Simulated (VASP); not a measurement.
# Si7H4Cl in VASP: single point with PBEsol

Aim: the single point of Si7H4Cl with PBEsol.

Program: VASP 6.6.1. These are calculated values, not measurements. Logs are shortened: lines on timing, memory, paths and dates and some standing lists are left out, and cuts for length are marked.

## 1. The cell of the first run

The cell holds a slab with vacuum, 36 atoms: a = 7.679 Å, b = 7.679 Å, c = 21.220 Å, α = 90.00°, β = 90.00°, γ = 90.00°.

## 2. Single point, PBEsol, collinear spin, zero start

Input file INCAR:

```
PREC     = Accurate       # precision mode
ENCUT    = 400            # plane-wave cutoff, eV
EDIFF    = 1E-6           # SCF threshold, eV
ISMEAR   = -1             # smearing method
SIGMA    = 0.02           # smearing width, eV
LREAL    = Auto         
LASPH    = True           # aspherical terms in the spheres
NELM     = 200            # most SCF steps
ALGO     = Normal         # electronic algorithm
ISIF     = 2              # what is computed and relaxed
LWAVE    = False          # write WAVECAR
LCHARG   = True           # write CHGCAR
ISPIN    = 2              # spin polarisation
MAGMOM   = 0 0 0 0 0 0 0 0 0 0 0 0 0 0 0 0 0 0 0 0 0 0 0 0 0 0 0 0 0 0 0 0 0 0 0 0 # initial moments
LORBIT   = 11             # projections on sites
GGA      = PS             # functional
LELF     = True           # ELF
LVHAR    = True         
NBANDS   = 86             # bands
GGA_COMPAT= False        
NELMDL   = -8
```

Input file KPOINTS:

```
Automatic mesh
0
Gamma
  2 2 1
```

Input file POSCAR:

```
Si7H4Cl
1.0
    7.6791800000      0.0000000000      0.0000000000
    0.0000000000      7.6791800000      0.0000000000
    0.0000000000      0.0000000000     21.2197350000
H Si Cl
12 21 3
Direct
    0.4093920184      0.0000000000      0.0471258948
    0.0906079816      0.0000000000      0.0471258948
    0.9093920184      0.0000000000      0.0471258948
    0.5906079816      0.0000000000      0.0471258948
    0.4093920184      0.5000000000      0.0471258948
    0.0906079816      0.5000000000      0.0471258948
    0.9093920184      0.5000000000      0.0471258948
    0.5906079816      0.5000000000      0.0471258948
    0.5268872458      0.3437347477      0.5607876347
    0.6110526124      0.6508407148      0.5623044774
    0.3063057514      0.5690875849      0.5764925434
    0.5176607398      0.5080055423      0.6591846222
    0.2500000000      0.0000000000      0.0879133976
    0.7500000000      0.0000000000      0.0879133976
    0.2500000000      0.5000000000      0.0879133976
    0.7500000000      0.5000000000      0.0879133976
    0.2500130222      0.2491828555      0.1494726961
    0.7500165382      0.2505942041      0.1492506857
    0.2500128920      0.7502148667      0.1532330635
    0.7499963538      0.7498087035      0.1526583155
    0.0000175800      0.2486219883      0.2109301082
    0.5000231796      0.2486130030      0.2109265267
   -0.0012381530      0.7476251371      0.2179817985
    0.5012561237      0.7475904979      0.2179921191
   -0.0048652330      0.0050604361      0.2781684126
    0.5048524712      0.0050463721      0.2781507875
   -0.0027686550      0.4898224810      0.2782343418
    0.5028564248      0.4897696108      0.2782481497
    0.2500157569      0.1113762146      0.3167179043
    0.7499703093      0.0944698522      0.3358569747
    0.2500358111      0.4126664566      0.3324761124
    0.7500688876      0.4085897192      0.3349518738
    0.4905751656      0.5176103438      0.5894492085
    0.7497336955      0.0099989843      0.4283465840
    0.2494163439      0.4922265138      0.4257204909
    0.7501838738      0.4997943791      0.4265822830
```

Potentials or basis: VASP PAW PBE potentials, release 64 (H, Si, Cl).

The run is started by

```console
cat potpaw_PBE.64/H/POTCAR potpaw_PBE.64/Si/POTCAR potpaw_PBE.64/Cl/POTCAR > POTCAR
mpirun -np 1 vasp_std > vasp.out
```

OUTCAR:

```text
PREC = Accurate
   ENCUT = 400
   EDIFF = 1E-6
   ISMEAR = -1
   LREAL = Auto
   LASPH = True
   NELM = 200
   ISIF = 2
   ISPIN = 2
   LORBIT = 11
   GGA = PS
   NELMDL = -8

 ion  position               nearest neighbor table
   1  0.409  0.000  0.047-  13 1.50
   2  0.091  0.000  0.047-  13 1.50
   3  0.909  0.000  0.047-  14 1.50
   4  0.591  0.000  0.047-  14 1.50
   5  0.409  0.500  0.047-  15 1.50
   6  0.091  0.500  0.047-  15 1.50
   7  0.909  0.500  0.047-  16 1.50
   8  0.591  0.500  0.047-  16 1.50
   9  0.527  0.344  0.561-  33 1.49
  10  0.611  0.651  0.562-  33 1.49
  11  0.306  0.569  0.576-  33 1.49
  12  0.518  0.508  0.659-  33 1.50
  13  0.250  0.000  0.088-   1 1.50   2 1.50  17 2.32  19 2.37
  14  0.750  0.000  0.088-   3 1.50   4 1.50  18 2.32  20 2.36
  15  0.250  0.500  0.088-   5 1.50   6 1.50  17 2.33  19 2.37
  16  0.750  0.500  0.088-   7 1.50   8 1.50  18 2.32  20 2.36
  17  0.250  0.249  0.149-  13 2.32  21 2.32  22 2.32  15 2.33
[... 5 lines left out ...]
  23  0.999  0.748  0.218-  25 2.35  27 2.36  20 2.36  19 2.37
  24  0.501  0.748  0.218-  26 2.35  28 2.36  20 2.36  19 2.37
  25  0.995  0.005  0.278-  29 2.27  30 2.35  21 2.35  23 2.35
  26  0.505  0.005  0.278-  29 2.27  30 2.35  22 2.35  24 2.35
  27  0.997  0.490  0.278-  32 2.33  31 2.33  21 2.34  23 2.36
  28  0.503  0.490  0.278-  32 2.33  31 2.33  22 2.34  24 2.36
  29  0.250  0.111  0.317-  26 2.27  25 2.27  31 2.34  21 3.14  22 3.14
  30  0.750  0.094  0.336-  34 2.07  26 2.35  25 2.35  32 2.41
  31  0.250  0.413  0.332-  35 2.07  28 2.33  27 2.33  29 2.34
  32  0.750  0.409  0.335-  36 2.07  27 2.33  28 2.33  30 2.41
  33  0.491  0.518  0.589-   9 1.49  11 1.49  10 1.49  12 1.50
  34  0.750  0.010  0.428-  30 2.07
  35  0.249  0.492  0.426-  31 2.07
  36  0.750  0.500  0.427-  32 2.07

  LATTYP: Found a simple tetragonal cell.
 ALAT       =     7.6791800000
 C/A-ratio  =     2.7632813660

  Lattice vectors:

 A1 = (   7.6791800000,   0.0000000000,   0.0000000000)
 A2 = (   0.0000000000,   7.6791800000,   0.0000000000)
 A3 = (   0.0000000000,   0.0000000000,  21.2197350000)

Analysis of symmetry for initial positions (statically):
=====================================================================
 Subroutine PRICEL returns:
 Original cell was already a primitive cell.

 Routine SETGRP: Setting up the symmetry group for a
 simple tetragonal supercell.

 Subroutine GETGRP returns: Found  1 space group operations
 (whereof  1 operations were pure point group operations)
 out of a pool of 16 trial point group operations.

The static configuration has the point symmetry C_1 .

[... 215 lines left out ...]
  ---------------------------------------------------
  ext. energy  EPLUGINS =         0.00000000
  ---------------------------------------------------
  free energy    TOTEN  =      -165.20772308 eV

  energy without entropy =     -165.20764649  energy(sigma->0) =     -165.20768479

 E-fermi :  -0.4488     XC(G=0):  -4.8640

 val. band max:       -0.6034713094   @ k =   0.0000   0.5000   0.0000
 cond. band min:      -0.2941143807   @ k =   0.5000   0.0000   0.0000
 fundamental gap:      0.3093569287
 Fermi energy:        -0.4487730844

 spin component 1

 k-point     1 :       0.0000    0.0000    0.0000
  band No.  band energies     occupation
      1     -16.7164      1.00000
      2     -16.6091      1.00000
      3     -16.5047      1.00000
      4     -12.5382      1.00000
      5     -11.3570      1.00000
      6     -10.7240      1.00000
[... 281 lines left out ...]
     69       2.4715      0.00000
     70       2.5793      0.00000
 Fermi energy:        -0.4487730844

 spin component 2

 k-point     1 :       0.0000    0.0000    0.0000
  band No.  band energies     occupation
      1     -16.7164      1.00000
      2     -16.6091      1.00000
      3     -16.5047      1.00000
      4     -12.5382      1.00000
      5     -11.3570      1.00000
      6     -10.7240      1.00000
[... 281 lines left out ...]
     69       2.4715      0.00000
     70       2.5793      0.00000
 [bands above 70 left out]

------------------------ aborting loop because EDIFF is reached ----------------------------------------

  FORCE on cell =-STRESS in cart. coord.  units (eV):
  Direction    XX          YY          ZZ          XY          YZ          ZX
  --------------------------------------------------------------------------------------
  -------------------------------------------------------------------------------------
  Total       18.6470044      0.0522857     -0.2650313     -0.0096984     -0.0639621     -0.0076311
  in kB       23.8753642      0.0669459     -0.3393424     -0.0124177     -0.0818962     -0.0097708
  external PRESSURE =       7.8676559 kB  Pullay stress =       0.0000000 kB

 VOLUME and BASIS-vectors are now :
 -----------------------------------------------------------------------------
  energy-cutoff  :      400.00
  volume of cell :     1251.32
      direct lattice vectors                 reciprocal lattice vectors
     7.679180000  0.000000000  0.000000000     0.130222237  0.000000000  0.000000000
     0.000000000  7.679180000  0.000000000     0.000000000  0.130222237  0.000000000
     0.000000000  0.000000000 21.219735000     0.000000000  0.000000000  0.047125942

 POSITION                                       TOTAL-FORCE (eV/Angst)
 -----------------------------------------------------------------------------------
      3.14379      0.00000      1.00000        -0.474186     -0.074472     -0.039862
      0.69580      0.00000      1.00000         0.474135     -0.074447     -0.039514
      6.98338      0.00000      1.00000        -0.483878     -0.071708     -0.050495
      4.53539      0.00000      1.00000         0.483793     -0.071568     -0.050559
      3.14379      3.83959      1.00000        -0.472642      0.069149     -0.038668
      0.69580      3.83959      1.00000         0.472668      0.069182     -0.038606
[... 28 lines left out ...]
      1.91531      3.77990      9.03368         0.000365     -0.000075     -0.016215
      5.76080      3.83801      9.05196        -0.000502     -0.020203     -0.032230
 -----------------------------------------------------------------------------------
    total drift:                               -0.000136      0.001961      0.003666

  FREE ENERGIE OF THE ION-ELECTRON SYSTEM (eV)
  ---------------------------------------------------
  free  energy   TOTEN  =      -165.2077230796 eV

  energy  without entropy=     -165.2076464937  energy(sigma->0) =     -165.20768479

 total charge

# of ion       s       p       d       tot
------------------------------------------
    1        0.559   0.018   0.000   0.576
    2        0.559   0.018   0.000   0.576
    3        0.559   0.018   0.000   0.577
    4        0.559   0.018   0.000   0.577
    5        0.559   0.018   0.000   0.576
    6        0.559   0.018   0.000   0.576
[... 28 lines left out ...]
   35        1.596   3.504   0.000   5.100
   36        1.596   3.502   0.000   5.098
--------------------------------------------------
tot         27.250  30.737   0.000  57.986

 magnetization (x)

# of ion       s       p       d       tot
------------------------------------------
    1       -0.000   0.000   0.000  -0.000
    2        0.000   0.000   0.000   0.000
    3       -0.000   0.000   0.000  -0.000
    4       -0.000   0.000   0.000  -0.000
    5       -0.000   0.000   0.000  -0.000
    6        0.000  -0.000   0.000   0.000
[... 28 lines left out ...]
   35        0.000  -0.000   0.000   0.000
   36        0.000  -0.000   0.000   0.000
--------------------------------------------------
tot         -0.000   0.000   0.000  -0.000
```

It took 51 min on 1 thread of Intel Xeon 8259CL, shared host; peak memory 1.2 GiB.

What came out:

```yaml
Free_energy: -165.2077 eV
Largest_force: 0.497 eV/Å
Net_moment: 0.00 μB per cell
Valence_electrons_inside_the_program's_atomic_spheres: H 0.58, 0.57 (each value once); Si 1.75, 1.76, 1.72, 1.73, 1.68, 1.69, 1.70, 1.67, 1.71, 1.63, 1.64, 1.77 (each value once); Cl 5.10
```

Forces on the atoms (eV/Å):
```
H   -0.474 -0.074 -0.040
H    0.474 -0.074 -0.040
H   -0.484 -0.072 -0.050
H    0.484 -0.072 -0.051
H   -0.473  0.069 -0.039
H    0.473  0.069 -0.039
H   -0.486  0.080 -0.066
H    0.486  0.080 -0.066
H    0.003 -0.014 -0.005
H    0.007  0.006 -0.004
H   -0.015  0.003 -0.004
H    0.003  0.000  0.015
Si   0.001 -0.160  0.114
Si   0.000 -0.087  0.084
Si   0.000  0.110  0.167
Si   0.000  0.139 -0.015
Si   0.000  0.004  0.001
Si   0.001  0.001  0.005
Si   0.000 -0.006 -0.004
Si   0.000 -0.002 -0.003
Si   0.003 -0.001 -0.004
Si  -0.005 -0.001 -0.005
Si  -0.001  0.005  0.002
Si   0.000  0.004  0.001
Si  -0.013 -0.001 -0.002
Si   0.015 -0.001 -0.002
Si   0.004 -0.005  0.000
Si  -0.002 -0.002  0.003
Si  -0.001 -0.002  0.014
Si   0.000 -0.022  0.048
Si  -0.001  0.023  0.024
Si   0.001  0.018  0.029
Si   0.001  0.004 -0.001
Cl  -0.001  0.004 -0.019
Cl   0.000  0.000 -0.016
Cl  -0.001 -0.020 -0.032
```

Levels at points of the mesh, in eV from the Fermi level:
Spin up:
```tsv
k point	band 54	band 55	band 56	band 57	band 58	band 59	band 60	band 61	band 62	band 63
(0.00, 0.00, 0.00)	-1.58	-1.43	-1.35	-1.26	-0.97	-0.28	0.45	0.75	0.80	1.31
(0.50, 0.00, 0.00)	-1.95	-1.47	-1.38	-1.24	-1.23	0.15	1.23	1.26	1.52	1.65
(0.00, 0.50, 0.00)	-2.14	-1.78	-1.73	-1.04	-0.87	-0.15	0.84	0.95	1.31	1.45
(0.50, 0.50, 0.00)	-1.92	-1.92	-1.84	-1.60	-1.48	0.33	1.46	1.47	1.60	1.71
```
Spin down:
| k point | band 56 | band 57 | band 58 | band 59 | band 60 | band 61 |
| --- | --- | --- | --- | --- | --- | --- |
| (0.00, 0.00, 0.00) | -1.35 | -1.26 | -0.97 | -0.28 | 0.45 | 0.75 |
| (0.50, 0.00, 0.00) | -1.38 | -1.24 | -1.23 | 0.15 | 1.23 | 1.26 |
| (0.00, 0.50, 0.00) | -1.73 | -1.04 | -0.87 | -0.15 | 0.84 | 0.95 |
| (0.50, 0.50, 0.00) | -1.84 | -1.60 | -1.48 | 0.33 | 1.46 | 1.47 |

Caveat: the k points lie up to 0.41 Å⁻¹ apart; there is no dipole correction, which matters where the two faces differ; no moment was typed at the start, so none could form; the PAW data sets were made with another functional, which shifts forces and pressure a little.
